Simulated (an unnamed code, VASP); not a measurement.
## NaFeCl3: VASP beside the unnamed code

```
Na Fe Cl
1.0
     4.89032    0.00000    0.00000
     0.00000    4.89032    0.00000
     0.00000    0.00000    4.89032
Na Fe Cl
1 1 3
Cartesian
  2.4452 2.4452 2.4452
  0.0000 0.0000 0.0000
  2.4452 0.0000 0.0000
  0.0000 2.4452 0.0000
  0.0000 0.0000 2.4452
```

Alike in both runs: functional PBE; k mesh 8 × 8 × 8; occupations gaussian, width 0.1 eV; collinear spin.

The unnamed code relaxed the structure, and its values are those at the end. VASP's run is a single point on that final structure, the one shown.

```csv
,VASP,unnamed code
version,VASP 6.6.1,unnamed code
potentials or method,"VASP PAW PBE potentials, release 64 (Na_pv, Fe, Cl)","scalar-relativistic, plane waves, PAW"
plane-wave cutoff (eV),520,420
valence electrons in the cell,36,46
```

|  | VASP | unnamed code | unnamed code less VASP |
| --- | --- | --- | --- |
| gap on the k mesh at the Fermi level (eV) | none | none | - |
| pressure (GPa) | 0.0 | 0.0 | +0.06 |
| net moment per atom (μB) | 0.80 | 0.80 | 0.000 |
| size of the moment on the site where the two differ most (μB) | 3.54 | 3.48 | -0.068 |

Site moments also hang on the region over which each program counts them. A gap of «none» marks a metal or a gap that the smearing closes. With one functional, cell and mesh, what is left measures potentials, basis and numerics. VASP's potentials hold 36 valence electrons a cell and the unnamed code's 46, so a difference there can come from the potentials and not from the codes.

Run times:

|  | VASP | unnamed code |
| --- | --- | --- |
| wall time | not given | 39 s |
| run on | 1 core | 1 thread |
| processor | AMD EPYC 9R45 (Zen 5) | AMD EPYC 7R43 (Zen 3) |
| launch command | `mpirun -np 1 vasp_std > vasp.out` | `dft run input.yaml --threads 1 --pin off --max-ram 2048MiB --backend cpu --events-out ev --progress --plain --runs-dir out` |

Each time is that of a single run on a host shared with other jobs, which can slow it. The unnamed code's time covers its whole relaxation, of 2 steps. The unnamed code was a development build.
